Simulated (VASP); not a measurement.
Input of a VASP 6.6.1 run:

The input INCAR:

```
  PREC = Accurate
  ENCUT = 520
  EDIFF = 1E-6
  ISMEAR = 0
  SIGMA = 0.1
  LREAL = F
  LASPH = T
  NELM = 100
  ALGO = Normal
  ISIF = 2
  LWAVE = F
  LCHARG = T
  GGA = PE
  LELF = T
  LVHAR = T
  NBANDS = 42
```

File KPOINTS:

```
Automatic mesh
0
Gamma
  4 4 4
```

POSCAR

```
Tl2F
1.0
    6.7248377729      0.0000000000      0.0000000000
    0.0000000000      5.8219260077      0.0000000000
    0.0000000000      0.0000000000      6.7308646106
Tl F
4 2
Direct
    0.7375546210      0.0000000000      0.7379127622
    0.7375546210      0.0000000000      0.2620872378
    0.2624453790      0.0000000000      0.7379127622
    0.2624453790      0.0000000000      0.2620872378
    0.5000000000      0.7732034421      0.5000000000
    0.5000000000      0.2267965579      0.5000000000
```

Potentials or basis: VASP PAW PBE potentials, release 64 (Tl_d, F).

Launch:

```sh
$ cat potpaw_PBE.64/Tl_d/POTCAR potpaw_PBE.64/F/POTCAR > POTCAR
$ mpirun -np 1 vasp_std > vasp.out
```

**Question.** What does it give for the band gap on the k mesh?

**Answer.** Zero (bands 33 and 34 overlap by 2.53 eV).

**Question.** What does it give for the largest force?

**Answer.** 0.021 eV/Å.

**Question.** Predict the pressure.

**Answer.** 0.0 GPa.

Stress tensor (GPa, compression positive):
```
-0.07  0.00  0.00
 0.00  0.10  0.00
 0.00  0.00 -0.12
```

Caveat: spin-orbit coupling is left out, which moves the levels of the heavy elements.

The PBE single point behind this (6 atoms in its input) needed 2.6 min of wall time on one MPI rank of Intel Xeon 6975P-C (Granite Rapids). The host was shared with other jobs.
